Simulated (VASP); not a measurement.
# SnPb3Se4 (P4/mmm) in VASP: notebook, part 3 of 3

VASP 6.6.1.

## Step 6: Single point, PBE

File INCAR:

```
SYSTEM = SnPb3Se4
  ALGO = Normal
  EDIFF = 1E-6
  ENCUT = 520
  GGA = PE
  ISIF = 2
  ISMEAR = 0
  LASPH = .TRUE.
  LCHARG = .FALSE.
  LREAL = .FALSE.
  LWAVE = .FALSE.
  NBANDS = 50
  NELM = 80
  PREC = Accurate
  SIGMA = 0.1
```

File KPOINTS:

```
k-points
0
G
  8 8 4
  0 0 0
```

File POSCAR:

```
SnPb3Se4
1.0
    4.3711701000      0.0000000000      0.0000000000
    0.0000000000      4.3711701000      0.0000000000
    0.0000000000      0.0000000000     12.3633824000
Sn Pb Se
1 3 4
Direct
    0.5000000000      0.5000000000      0.0000000000
    0.0000000000      0.0000000000      0.7512600000
    0.0000000000      0.0000000000      0.2487400000
    0.5000000000      0.5000000000      0.5000000000
    0.0000000000      0.0000000000      0.0000000000
    0.5000000000      0.5000000000      0.2460470000
    0.0000000000      0.0000000000      0.5000000000
    0.5000000000      0.5000000000      0.7539530000
```

Potentials or basis: VASP PAW PBE potentials, release 64 (Sn_d, Pb_d, Se).

Started as:

```console
$ cat potpaw_PBE.64/Sn_d/POTCAR potpaw_PBE.64/Pb_d/POTCAR potpaw_PBE.64/Se/POTCAR > POTCAR
$ mpirun -np 1 vasp_std > vasp.out
```

OUTCAR:

```text
SYSTEM = SnPb3Se4
   EDIFF = 1E-6
   ENCUT = 520
   GGA = PE
   ISIF = 2
   ISMEAR = 0
   LASPH = .TRUE.
   LREAL = .FALSE.
   NELM = 80
   PREC = Accurate

 ion  position               nearest neighbor table
   1  0.500  0.500  0.000-   6 3.04   8 3.04   5 3.09   5 3.09   5 3.09   5 3.09
   2  0.000  0.000  0.751-   5 3.08   8 3.09   8 3.09   8 3.09   8 3.09   7 3.11
   3  0.000  0.000  0.249-   5 3.08   6 3.09   6 3.09   6 3.09   6 3.09   7 3.11
   4  0.500  0.500  0.500-   7 3.09   7 3.09   7 3.09   7 3.09   8 3.14   6 3.14
   5  0.000  0.000  0.000-   2 3.08   3 3.08   1 3.09   1 3.09   1 3.09   1 3.09
   6  0.500  0.500  0.246-   1 3.04   3 3.09   3 3.09   3 3.09   3 3.09   4 3.14
   7  0.000  0.000  0.500-   4 3.09   4 3.09   4 3.09   4 3.09   2 3.11   3 3.11
   8  0.500  0.500  0.754-   1 3.04   2 3.09   2 3.09   2 3.09   2 3.09   4 3.14

  LATTYP: Found a simple tetragonal cell.
 ALAT       =     4.3711701000
 C/A-ratio  =     2.8283919676

  Lattice vectors:

 A1 = (   4.3711701000,   0.0000000000,   0.0000000000)
 A2 = (   0.0000000000,   4.3711701000,   0.0000000000)
 A3 = (   0.0000000000,   0.0000000000,  12.3633824000)

Analysis of symmetry for initial positions (statically):
=====================================================================
 Subroutine PRICEL returns:
 Original cell was already a primitive cell.

 Routine SETGRP: Setting up the symmetry group for a
 simple tetragonal supercell.

 Subroutine GETGRP returns: Found 16 space group operations
 (whereof 16 operations were pure point group operations)
 out of a pool of 16 trial point group operations.

The static configuration has the point symmetry D_4h.

Analysis of symmetry for dynamics (positions and initial velocities):
=====================================================================
 Subroutine PRICEL returns:
 Original cell was already a primitive cell.

 Routine SETGRP: Setting up the symmetry group for a
 simple tetragonal supercell.

 Subroutine GETGRP returns: Found 16 space group operations
 (whereof 16 operations were pure point group operations)
 out of a pool of 16 trial point group operations.

[... 140 lines left out ...]
   IVDW    =     0    specifies the selected vdW correction
   LEPSILON=     F    determine dielectric tensor
   LRPA    =     F    only Hartree local field effects (RPA)
 non-spin polarized calculation
 Gauss-broadening in eV      SIGMA  =   0.10
  energy-cutoff  :      520.00
  volume of cell :      236.23
 maximum number of plane-waves:      6416
 NGX is ok and might be reduce to    36

 number of electron      80.0000000 magnetization

 Free energy of the ion-electron system (eV)
  ---------------------------------------------------
  ext. energy  EPLUGINS =         0.00000000
  ---------------------------------------------------
  free energy    TOTEN  =       -32.78244669 eV

  energy without entropy =      -32.78125000  energy(sigma->0) =      -32.78184835

 E-fermi :   4.9784     XC(G=0):  -9.3558

 val. band max:        4.7202771833   @ k =   0.5000   0.0000   0.2500
 cond. band min:       4.9962745822   @ k =   0.5000   0.0000   0.0000
 fundamental gap:      0.2759973988
 Fermi energy:         4.9783711238

 k-point     1 :       0.0000    0.0000    0.0000
  band No.  band energies     occupation
      1     -16.7255      2.00000
      2     -16.7245      2.00000
      3     -16.7151      2.00000
      4     -16.7151      2.00000
      5     -16.7144      2.00000
      6     -12.2271      2.00000
[... 1261 lines left out ...]
     49       7.6780      0.00000
     50       7.7653      0.00000

 [... further k-points ...]

------------------------ aborting loop because EDIFF is reached ----------------------------------------

  FORCE on cell =-STRESS in cart. coord.  units (eV):
  Direction    XX          YY          ZZ          XY          YZ          ZX
  --------------------------------------------------------------------------------------
  -------------------------------------------------------------------------------------
  Total       -0.0420619     -0.0420619     -0.0434854      0.0000000     -0.0000000      0.0000000
  in kB       -0.2852767     -0.2852767     -0.2949313      0.0000000     -0.0000000      0.0000000
  external PRESSURE =      -0.2884949 kB  Pullay stress =       0.0000000 kB

 VOLUME and BASIS-vectors are now :
 -----------------------------------------------------------------------------
  energy-cutoff  :      520.00
  volume of cell :      236.23
      direct lattice vectors                 reciprocal lattice vectors
     4.371170100  0.000000000  0.000000000     0.228771697  0.000000000  0.000000000
     0.000000000  4.371170100  0.000000000     0.000000000  0.228771697  0.000000000
     0.000000000  0.000000000 12.363382400     0.000000000  0.000000000  0.080884014

 POSITION                                       TOTAL-FORCE (eV/Angst)
 -----------------------------------------------------------------------------------
      2.18559      2.18559      0.00000         0.000000      0.000000      0.000000
      0.00000      0.00000      9.28811        -0.000000      0.000000     -0.000748
      0.00000      0.00000      3.07527         0.000000      0.000000      0.000748
      2.18559      2.18559      6.18169         0.000000      0.000000      0.000000
      0.00000      0.00000      0.00000         0.000000      0.000000      0.000000
      2.18559      2.18559      3.04197        -0.000000     -0.000000      0.002694
      0.00000      0.00000      6.18169         0.000000      0.000000      0.000000
      2.18559      2.18559      9.32141         0.000000      0.000000     -0.002694
 -----------------------------------------------------------------------------------
    total drift:                                0.000000      0.000000      0.000000

  FREE ENERGIE OF THE ION-ELECTRON SYSTEM (eV)
  ---------------------------------------------------
  free  energy   TOTEN  =       -32.7824466919 eV

  energy  without entropy=      -32.7812500034  energy(sigma->0) =      -32.78184835
```

OSZICAR:

```text
N       E                     dE             d eps       ncg     rms          rms(c)
DAV:   1     0.901313946510E+03    0.90131E+03   -0.35924E+04  4526   0.176E+03
DAV:   2     0.109171649327E+03   -0.79214E+03   -0.76660E+03  4500   0.482E+02
DAV:   3    -0.240095364952E+02   -0.13318E+03   -0.12632E+03  5660   0.208E+02
DAV:   4    -0.335104064036E+02   -0.95009E+01   -0.93081E+01  5434   0.550E+01
DAV:   5    -0.339361241587E+02   -0.42572E+00   -0.42416E+00  5904   0.120E+01    0.556E+00
DAV:   6    -0.327683545420E+02    0.11678E+01   -0.22759E+00  6144   0.736E+00    0.305E+00
DAV:   7    -0.327743496064E+02   -0.59951E-02   -0.72992E-01  6378   0.280E+00    0.164E+00
DAV:   8    -0.327856837888E+02   -0.11334E-01   -0.85407E-02  6022   0.209E+00    0.303E-01
DAV:   9    -0.327817206905E+02    0.39631E-02   -0.13862E-02  6086   0.829E-01    0.116E-01
DAV:  10    -0.327823374825E+02   -0.61679E-03   -0.21115E-03  5970   0.179E-01    0.532E-02
DAV:  11    -0.327824454636E+02   -0.10798E-03   -0.18417E-04  5898   0.955E-02    0.916E-03
DAV:  12    -0.327824458240E+02   -0.36040E-06   -0.17575E-05  5618   0.244E-02    0.441E-03
DAV:  13    -0.327824466919E+02   -0.86785E-06   -0.18416E-06  4106   0.823E-03
   1 F= -.32782447E+02 E0= -.32781848E+02  d E =-.119669E-02
```

stdout:

```text
POSCAR found type information on POSCAR SnPbSe
 POSCAR found :  3 types and       8 ions
 scaLAPACK will be used
 LDA part: xc-table for (Slater+PW92), standard interpolation
 POSCAR, INCAR and KPOINTS ok, starting setup
 FFT: planning ... GRIDC
 FFT: planning ... GRID_SOFT
 FFT: planning ... GRID
 WAVECAR not read
 entering main loop
```

Wall time 4.2 min (1 thread of Intel Xeon 6975P-C (Granite Rapids), shared host); peak memory 0.65 GiB.

Results:

| Property | Result |
| --- | --- |
| Free energy | -32.7824 eV |
| Pressure | 0.0 GPa |
| Band gap on the k mesh | 0.02 eV |

Forces in eV/Å, atoms in the order of the input:
```
Sn   0.000  0.000  0.000
Pb   0.000  0.000 -0.001
Pb   0.000  0.000  0.001
Pb   0.000  0.000  0.000
Se   0.000  0.000  0.000
Se   0.000  0.000  0.003
Se   0.000  0.000  0.000
Se   0.000  0.000 -0.003
```

Levels at points of the mesh, in eV from the valence-band top:
```
           k point  band 38  band 39  band 40  band 41  band 42  band 43
(0.00, 0.00, 0.00)    -2.08    -1.86    -1.76     1.94     2.06     3.38
(0.50, 0.00, 0.00)    -0.96    -0.38     0.00     0.02     0.02     0.98
(0.50, 0.50, 0.00)    -3.38    -1.07    -0.99     1.44     1.59     3.40
(0.00, 0.00, 0.50)    -2.27    -1.37    -1.28     2.22     2.32     3.50
(0.50, 0.00, 0.50)    -0.87    -0.87    -0.44     0.56     0.61     0.65
(0.50, 0.50, 0.50)    -2.45    -2.43    -2.24     3.27     3.33     3.42
```

Caveat: the smearing spreads over this small gap; spin-orbit coupling is left out, which moves the levels of the heavy elements. A k mesh can miss the band edges.

## Step 7: The runs side by side

```csv
cell,k mesh,smearing,gap on the mesh (eV),pressure (GPa),largest force (eV/Å)
"a = 4.371, b = 4.371, c = 12.363 Å, 8 atoms, atomic positions A",4 × 4 × 2,gaussian 0.1 eV,0.01,-0.1,0.03
"a = 4.371, b = 4.371, c = 12.363 Å, 8 atoms, atomic positions A",6 × 6 × 2,gaussian 0.2 eV,0.02,-0.1,0.01
"a = 4.189, b = 4.189, c = 11.848 Å, 8 atoms, atomic positions B",8 × 8 × 4,gaussian 0.1 eV,0.02,7.9,-
"a = 4.236, b = 4.236, c = 11.981 Å, 8 atoms, atomic positions C",8 × 8 × 4,gaussian 0.1 eV,0.01,5.4,-
"a = 4.371, b = 4.371, c = 12.363 Å, 8 atoms, atomic positions A",8 × 8 × 4,gaussian 0.1 eV,0.02,0.0,-
```

Alike in all rows: task single point; level PBE; potentials or basis VASP PAW PBE potentials, release 64 (Sn_d, Pb_d, Se); no spin polarisation; cutoff (eV) 520.

Caveats: the smearing spreads over this small gap; spin-orbit coupling is left out, which moves the levels of the heavy elements; the cell stands under pressure (at least some runs).

Absolute energies hang on the potentials; compare differences alone.

The gap in the log of VASP goes by the Fermi energy; the results here count the filled bands.